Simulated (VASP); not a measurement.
# TiNi (P4/mmm) in VASP: single point with LDA

Aim: the single point of TiNi with LDA.

Program: VASP 6.6.1. These are calculated values, not measurements. Logs are shortened: lines on timing, memory, paths and dates and some standing lists are left out, and cuts for length are marked.

## (1) The cell of the first run

The structure is tetragonal, space group P4/mmm (No. 123). Conventional cell: a = 2.681 Å, b = 2.681 Å, c = 3.506 Å, α = 90.00°, β = 90.00°, γ = 90.00°. Ni (site symmetry 4/mmm) has 8 Ti at 2.58 Å and 6 Ni at 2.68 to 3.51 Å within 3.6 Å. Within 3.6 Å of Ti (site symmetry 4/mmm) lie 8 Ni at 2.58 Å and 6 Ti at 2.68 to 3.51 Å.

## (2) Single point, LDA

INCAR

```
PREC = Accurate
ENCUT = 600
EDIFF = 1E-6
ISMEAR = 1
SIGMA = 0.0972
LREAL = F
LASPH = T
NELM = 120
ALGO = Normal
ISIF = 2
LWAVE = F
LCHARG = T
GGA = CA
LELF = T
LVHAR = T
NBANDS = 18
GGA_COMPAT = F
```

KPOINTS

```
regular mesh
0
Gamma
  9 9 7
```

POSCAR

```
TiNi
1.0
    2.6808740000      0.0000000000      0.0000000000
    0.0000000000      2.6808740000      0.0000000000
    0.0000000000      0.0000000000      3.5059080000
Ni Ti
1 1
Direct
    0.0000000000      0.0000000000      0.0000000000
    0.5000000000      0.5000000000      0.5000000000
```

Potentials or basis: VASP PAW LDA potentials, release 64 (Ni, Ti_sv).

The run is started by

```sh
cat potpaw_LDA.64/Ni/POTCAR potpaw_LDA.64/Ti_sv/POTCAR > POTCAR
mpirun -np 1 vasp_std > vasp.out
```

OUTCAR:

```text
PREC = Accurate
   ENCUT = 600
   EDIFF = 1E-6
   ISMEAR = 1
   LREAL = F
   LASPH = T
   NELM = 120
   ISIF = 2
   GGA = CA

 ion  position               nearest neighbor table
   1  0.000  0.000  0.000-   2 2.58   2 2.58   2 2.58   2 2.58   2 2.58   2 2.58   2 2.58   2 2.58

   2  0.500  0.500  0.500-   1 2.58   1 2.58   1 2.58   1 2.58   1 2.58   1 2.58   1 2.58   1 2.58

  LATTYP: Found a simple tetragonal cell.
 ALAT       =     2.6808740000
 C/A-ratio  =     1.3077481448

  Lattice vectors:

 A1 = (   2.6808740000,   0.0000000000,   0.0000000000)
 A2 = (   0.0000000000,   2.6808740000,   0.0000000000)
 A3 = (   0.0000000000,   0.0000000000,   3.5059080000)

Analysis of symmetry for initial positions (statically):
=====================================================================
 Subroutine PRICEL returns:
 Original cell was already a primitive cell.

 Routine SETGRP: Setting up the symmetry group for a
 simple tetragonal supercell.

 Subroutine GETGRP returns: Found 16 space group operations
 (whereof 16 operations were pure point group operations)
 out of a pool of 16 trial point group operations.

The static configuration has the point symmetry D_4h.

Analysis of symmetry for dynamics (positions and initial velocities):
=====================================================================
 Subroutine PRICEL returns:
 Original cell was already a primitive cell.

 Routine SETGRP: Setting up the symmetry group for a
 simple tetragonal supercell.

 Subroutine GETGRP returns: Found 16 space group operations
 (whereof 16 operations were pure point group operations)
 out of a pool of 16 trial point group operations.

The dynamic configuration has the point symmetry D_4h.

 Subroutine INISYM returns: Found 16 space group operations
 (whereof 16 operations are pure point group operations),
 and found     1 'primitive' translations

----------------------------------------------------------------------------------------

                                     Primitive cell

  volume of cell :      25.1973

  direct lattice vectors                    reciprocal lattice vectors
     2.680874000  0.000000000  0.000000000     0.373012682  0.000000000  0.000000000
     0.000000000  2.680874000  0.000000000     0.000000000  0.373012682  0.000000000
     0.000000000  0.000000000  3.505908000     0.000000000  0.000000000  0.285232813

  length of vectors
     2.680874000  2.680874000  3.505908000     0.373012682  0.373012682  0.285232813

  position of ions in fractional coordinates (direct lattice)
     0.000000000  0.000000000  0.000000000
     0.500000000  0.500000000  0.500000000

  ion indices of the primitive-cell ions
   primitive index   ion index
                 1           1
                 2           2

----------------------------------------------------------------------------------------

 KPOINTS: regular mesh

Automatic generation of k-mesh.
 Grid dimensions read from file:
 generate k-points for:    9    9    7

 Generating k-lattice:

  Cartesian coordinates                     Fractional coordinates (reciprocal lattice)
     0.041445854  0.000000000  0.000000000     0.111111111  0.000000000  0.000000000
     0.000000000  0.041445854  0.000000000     0.000000000  0.111111111  0.000000000
     0.000000000  0.000000000  0.040747545     0.000000000  0.000000000  0.142857143

  Length of vectors
     0.041445854  0.041445854  0.040747545

  Shift w.r.t. Gamma in fractional coordinates (k-lattice)
     0.000000000  0.000000000  0.000000000

 Subroutine IBZKPT returns following result:
 ===========================================

 Found     60 irreducible k-points:

 Following reciprocal coordinates:
            Coordinates               Weight
  0.000000  0.000000  0.000000      1.000000
  0.111111  0.000000  0.000000      4.000000
  0.222222  0.000000  0.000000      4.000000
  0.333333  0.000000  0.000000      4.000000
  0.444444  0.000000  0.000000      4.000000
  0.111111  0.111111  0.000000      4.000000
[... 16 lines left out ...]
  0.333333  0.111111  0.142857     16.000000
  0.444444  0.111111  0.142857     16.000000
 [... further k-points ...]
   k-points           NKPTS =     60   k-points in BZ     NKDIM =     60   number of bands    NBANDS=     18
   number of dos      NEDOS =    301   number of ions     NIONS =      2
   total plane-waves  NPLWV =  16128
   dimension x,y,z NGX =    24 NGY =   24 NGZ =   28
   dimension x,y,z NGXF=    48 NGYF=   48 NGZF=   56
   ions per type =               1   1
   NGX,Y,Z   is equivalent  to a cutoff of  14.88, 14.88, 13.28 a.u.
   NGXF,Y,Z  is equivalent  to a cutoff of  29.77, 29.77, 26.55 a.u.
 SYSTEM =  unknown system
   PREC   = accura    normal or accurate (medium, high low for compatibility)
   ISTART =      0    job   : 0-new  1-cont  2-samecut
   ICHARG =      2    charge: 1-file 2-atom 10-const
   ISPIN  =      1    spin polarized calculation?
   LNONCOLLINEAR =      F non collinear calculations
   LSORBIT =      F    spin-orbit coupling
   LASPH  =      T    aspherical Exc in radial PAW
   ENCUT  =  600.0 eV  44.10 Ry    6.64 a.u.   5.35  5.35  7.00*2*pi/ulx,y,z
   NELM   =    120;   NELMIN=  2; NELMDL= -5     # of ELM steps
   EDIFF  = 0.1E-05   stopping-criterion for ELM
   LREAL  =      F    real-space projection
   EDIFFG = 0.1E-04   stopping-criterion for IOM
   NSW    =      0    number of steps for IOM
   IBRION =     -1    ionic relax: 0-MD 1-quasi-New 2-CG
   NFREE  =      0    steps in history (QN), initial steepest desc. (CG)
   ISIF   =      2    stress and relaxation
   ISYM   =      2    0-nonsym 1-usesym 2-fastsym
   POTIM  = 0.5000    time-step for ionic-motion
   TEBEG  =    0.0;   TEEND  =   0.0 temperature during run
   PSTRESS=    0.0 pullay stress
   NELECT =      22.0000    total number of electrons
   NUPDOWN=      -1.0000    fix difference up-down
   EMIN   =  10.00;   EMAX   =-10.00  energy-range for DOS
   EFERMI =   0.00;   METHOD = LEGACY
   ISMEAR =     1;   SIGMA  =   0.10  broadening in eV -4-tet -1-fermi 0-gaus
   EFERMI_NEDOS =   21; number of points for ismear=-14 and -15
   IALGO  =     38    algorithm
   IMIX   =      4    mixing-type and parameters
     AMIX     =   0.40;   BMIX     =  1.00
     AMIX_MAG =   1.60;   BMIX_MAG =  1.00
  volume/ion in A,a.u.               =      12.60        85.02
  Fermi-wavevector in a.u.,A,eV,Ry     =   1.564701  2.956856 33.310985  2.448288
  Thomas-Fermi vector in A             =   2.667286
   LORBIT       =      0    0 simple, 1 ext, 2 COOP (PROOUT), +10 PAW based schemes
   GGA     = CA    functional components
   LHFCALC =     F    Hartree Fock is set to
   AEXX    =    0.0000 exact exchange contribution
   IVDW    =     0    specifies the selected vdW correction
   LEPSILON=     F    determine dielectric tensor
   LRPA    =     F    only Hartree local field effects (RPA)
 non-spin polarized calculation
 Methfessel and Paxton  Order N= 1 SIGMA  =   0.10
  energy-cutoff  :      600.00
  volume of cell :       25.20
 maximum number of plane-waves:       857
 NGX is ok and might be reduce to    24

 number of electron      21.9999994 magnetization

 Free energy of the ion-electron system (eV)
  ---------------------------------------------------
  ext. energy  EPLUGINS =         0.00000000
  ---------------------------------------------------
  free energy    TOTEN  =       -15.87150467 eV

  energy without entropy =      -15.87154601  energy(sigma->0) =      -15.87151845

 E-fermi :   9.9155     XC(G=0): -13.1263

 val. band max:        9.9146280037   @ k =   0.4444   0.0000   0.2857
 cond. band min:       9.9550401411   @ k =   0.3333   0.1111   0.0000
 fundamental gap:      0.0404121374
 Fermi energy:         9.9154888176

 k-point     1 :       0.0000    0.0000    0.0000
  band No.  band energies     occupation
      1     -46.1648      2.00000
      2     -22.7979      2.00000
      3     -22.3852      2.00000
      4     -22.3852      2.00000
      5       2.0697      2.00000
      6       5.6540      2.00000
[... 10 lines left out ...]
     17      22.4962      0.00000
     18      22.4968      0.00000

 k-point     2 :       0.1111    0.0000    0.0000
  band No.  band energies     occupation
      1     -46.1520      2.00000
      2     -22.7879      2.00000
      3     -22.4803      2.00000
      4     -22.3771      2.00000
      5       2.3702      2.00000
      6       5.8141      2.00000
[... 10 lines left out ...]
     17      20.8427      0.00000
     18      22.4374      0.00000

 k-point     3 :       0.2222    0.0000    0.0000
  band No.  band energies     occupation
      1     -46.1193      2.00000
      2     -22.7623      2.00000
      3     -22.7168      2.00000
      4     -22.3567      2.00000
      5       3.2226      2.00000
      6       6.2175      2.00000
[... 10 lines left out ...]
     17      18.1453      0.00000
     18      22.2858      0.00000

 k-point     4 :       0.3333    0.0000    0.0000
  band No.  band energies     occupation
      1     -46.0818      2.00000
      2     -22.9785      2.00000
      3     -22.7330      2.00000
      4     -22.3334      2.00000
      5       4.4781      2.00000
      6       6.6895      2.00000
[... 375 lines left out ...]
      4     -22.4480      2.00000
      5       3.7265      2.00000
      6       6.4066      2.00000
[... 10 lines left out ...]
     17      18.9693      0.00000
     18      22.8286      0.00000

 k-point    23 :       0.3333    0.1111    0.1429
  band No.  band energies     occupation
      1     -46.0688      2.00000
      2     -22.9634      2.00000
      3     -22.7342      2.00000
      4     -22.4224      2.00000
      5       4.8320      2.00000
      6       6.7795      2.00000
[... 10 lines left out ...]
     17      18.5395      0.00000
     18      23.5661      0.00000

 k-point    24 :       0.4444    0.1111    0.1429
  band No.  band energies     occupation
      1     -46.0444      2.00000
      2     -23.1283      2.00000
      3     -22.7139      2.00000
      4     -22.4056      2.00000
      5       5.8519      2.00000
      6       6.6339      2.00000
[... 10 lines left out ...]
     17      19.9760      0.00000
     18      22.3275      0.00000

 [... further k-points ...]
[... 5 lines left out ...]
  --------------------------------------------------------------------------------------
  -------------------------------------------------------------------------------------
  Total       -0.4241717     -0.4241717     -0.2964041      0.0000000     -0.0000000     -0.0000000
  in kB      -26.9711194    -26.9711194    -18.8469675      0.0000000     -0.0000000     -0.0000000
  external PRESSURE =     -24.2630687 kB  Pullay stress =       0.0000000 kB

 VOLUME and BASIS-vectors are now :
 -----------------------------------------------------------------------------
  energy-cutoff  :      600.00
  volume of cell :       25.20
      direct lattice vectors                 reciprocal lattice vectors
     2.680874000  0.000000000  0.000000000     0.373012682  0.000000000  0.000000000
     0.000000000  2.680874000  0.000000000     0.000000000  0.373012682  0.000000000
     0.000000000  0.000000000  3.505908000     0.000000000  0.000000000  0.285232813

 POSITION                                       TOTAL-FORCE (eV/Angst)
 -----------------------------------------------------------------------------------
      0.00000      0.00000      0.00000         0.000000      0.000000      0.000000
      1.34044      1.34044      1.75295         0.000000      0.000000      0.000000
 -----------------------------------------------------------------------------------
    total drift:                                0.000000      0.000000     -0.000000

  FREE ENERGIE OF THE ION-ELECTRON SYSTEM (eV)
  ---------------------------------------------------
  free  energy   TOTEN  =       -15.8715046697 eV

  energy  without entropy=      -15.8715460108  energy(sigma->0) =      -15.87151845
```

Wall time 24 s (1 thread of Intel Xeon 8481C, shared host); peak memory 0.16 GiB.

What came out:

| Quantity | Value |
| --- | --- |
| Free energy | -15.8715 eV |
| Pressure | -2.4 GPa |
| Band gap on the k mesh | zero (bands 11 and 12 overlap by 2.83 eV) |

Spin polarisation is off, so any magnetic state and its effect on volume and gap are missing.

The gap in the log of VASP goes by the Fermi energy; the results here count the filled bands.